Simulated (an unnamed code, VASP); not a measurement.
## Two plane-wave programs on BeH2

```
Be H
1.0
     4.50952    0.00000    0.00000
     0.00000    6.33316    0.00000
     0.00000    0.00000    7.01085
Be H
6 12
Direct
  0.75000 0.28553 0.10027
  0.25000 0.71447 0.89973
  0.25000 0.28553 0.89973
  0.75000 0.71447 0.10027
  0.25000 0.00000 0.61960
  0.75000 0.00000 0.38040
  0.00000 0.20744 0.00000
  0.50000 0.20744 0.00000
  0.75000 0.50000 0.15555
  0.75000 0.19823 0.28659
  0.25000 0.50000 0.84445
  0.50000 0.79256 0.00000
  0.00000 0.79256 0.00000
  0.25000 0.80177 0.71341
  0.25000 0.19823 0.71341
  0.75000 0.80177 0.28659
  0.50000 0.00000 0.50000
  0.00000 0.00000 0.50000
```

Alike in both runs: functional PBE; k mesh 4 × 4 × 4; occupations gaussian, width 0.1 eV; no spin polarisation.

The unnamed code relaxed the structure, and its values are those at the end. VASP's run is a single point on that final structure, the one shown.

|  | VASP | unnamed code |
| --- | --- | --- |
| version | VASP 6.6.1 | unnamed code |
| potentials or method | VASP PAW PBE potentials, release 64 (Be, H), cutoff 520 eV | scalar-relativistic, plane waves, PAW |
| valence electrons in the cell | 24 | 24 |

VASP gave:

```
gap on the k mesh at the Fermi level (eV) : 5.81
least direct gap on the mesh (eV)         : 5.89
pressure (GPa)                            : 0.0
rms of the force components (eV/Å)        : 0.003
```

Q: What did the unnamed code give for the same quantities?

A: gap on the k mesh at the Fermi level (eV): 5.82; least direct gap on the mesh (eV): 5.89; pressure (GPa): 0.1; rms of the force components (eV/Å): 0.003.

With one functional, cell and mesh, what is left measures potentials, basis and numerics.

Cost of the runs:

|  | unnamed code | VASP |
| --- | --- | --- |
| wall time | 84 s | not given |
| run on | 1 thread | 1 core |
| processor | Intel Xeon Platinum 8488C (Sapphire Rapids) | virtual AMD Turin |
| launch command | `dft run input.yaml --threads 1 --pin off --max-ram 2560MiB --backend cpu --events-out ev --progress --plain --runs-dir out` | `mpirun -np 1 vasp_std > vasp.out` |

Each time is that of a single run on a shared host, so it is rough. The unnamed code's time covers its whole relaxation, of 13 steps. The unnamed code was a development build.
